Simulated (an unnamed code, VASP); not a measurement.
# One calculation of InP, two programs

File POSCAR:

```
InP
1.0
    0.0000000000      2.9537390380      2.9537390380
    2.9537390380      0.0000000000      2.9537390380
    2.9537390380      2.9537390380      0.0000000000
In P
1 1
Direct
    0.0000000000      0.0000000000      0.0000000000
    0.2500000000      0.2500000000      0.2500000000
```

The input INCAR.step1:

```
PREC = Accurate
ENCUT = 550
ISMEAR = 0
SIGMA = 0.02
LREAL = F
LASPH = T
NELM = 120
NBANDS = 16
GGA = PE
ALGO = Normal
EDIFF = 1E-5
LWAVE = T
LCHARG = F
GGA_COMPAT = F
```

The input INCAR.step2:

```
PREC = Accurate
ENCUT = 550
EDIFF = 1E-6
ISMEAR = 0
SIGMA = 0.02
LREAL = F
LASPH = T
NELM = 120
ALGO = Normal
ISIF = 2
LWAVE = F
LCHARG = F
METAGGA = R2SCAN
LMIXTAU = T
NBANDS = 16
ISTART = 1
GGA_COMPAT = F
```

KPOINTS

```
Automatic mesh
0
Gamma
  8 8 8
```

Input for the unnamed code:

```yaml
crystal:
  lattice:
    - [0.0, 2.953739038, 2.953739038]
    - [2.953739038, 0.0, 2.953739038]
    - [2.953739038, 2.953739038, 0.0]
  atoms:
    - { symbol: In, position: [0.0, 0.0, 0.0] }
    - { symbol: P, position: [0.25, 0.25, 0.25] }
basis:
  ecutwfc: 500
kpoints:
  mp_grid: { grid: [8, 8, 8] }
  band_path:
    path:
      - [[0.0, 0.0, 0.0], [-0.5, -0.5, 0.0], [-0.375, -0.375, 0.25]]
      - [[-0.375, 0.0, 0.375], [0.0, 0.0, 0.0], [0.0, 0.0, 0.5], [-0.5, -0.25, 0.25], [-0.5, -0.5, 0.0]]
    npoints: 10
hamiltonian:
  xc: r2scan
  pseudopotentials: { kind: paw, paw: { folder: soft_1 } }
scf:
  occupations: { method: gaussian, width: 0.02 }
  n_extra_bands: 7
output:
  forces: true
  stress: true
  eigenvalues: true
```

Alike in both runs: task single point; functional r2SCAN; k mesh 8 × 8 × 8; occupations gaussian, width 0.02 eV; no spin polarisation.

```csv
,VASP,unnamed code
version,VASP 6.6.1,unnamed code
potentials or method,"VASP PAW PBE potentials, release 64 (In_d, P)","scalar-relativistic, plane waves, PAW"
plane-wave cutoff (eV),550,500
valence electrons in the cell,18,18
```

VASP gave:

| Quantity | Value |
| --- | --- |
| gap on the k mesh at the Fermi level (eV) | 1.03 |
| least direct gap on the mesh (eV) | 1.03 |
| pressure (GPa) | -0.1 |

Q: What did the unnamed code give for the same quantities?

A: gap on the k mesh at the Fermi level (eV): 1.02; least direct gap on the mesh (eV): 1.02; pressure (GPa): 0.0.

VASP's potentials were made for PBE, not for r2SCAN. The functional is the same, so the differences come from potentials, cutoffs and numerics.

How long it took:

- unnamed code: 1.9 s of wall time on 4 threads of an Intel Xeon Platinum 8488C (Sapphire Rapids), started by `dft run input.yaml --threads 4 --pin off --max-ram 10240MiB --backend cpu --events-out ev --progress --plain --runs-dir out`.

Each run was timed once on a shared host, so it is rough. A run may also have computed things that aren't shown. The unnamed code was a development build.
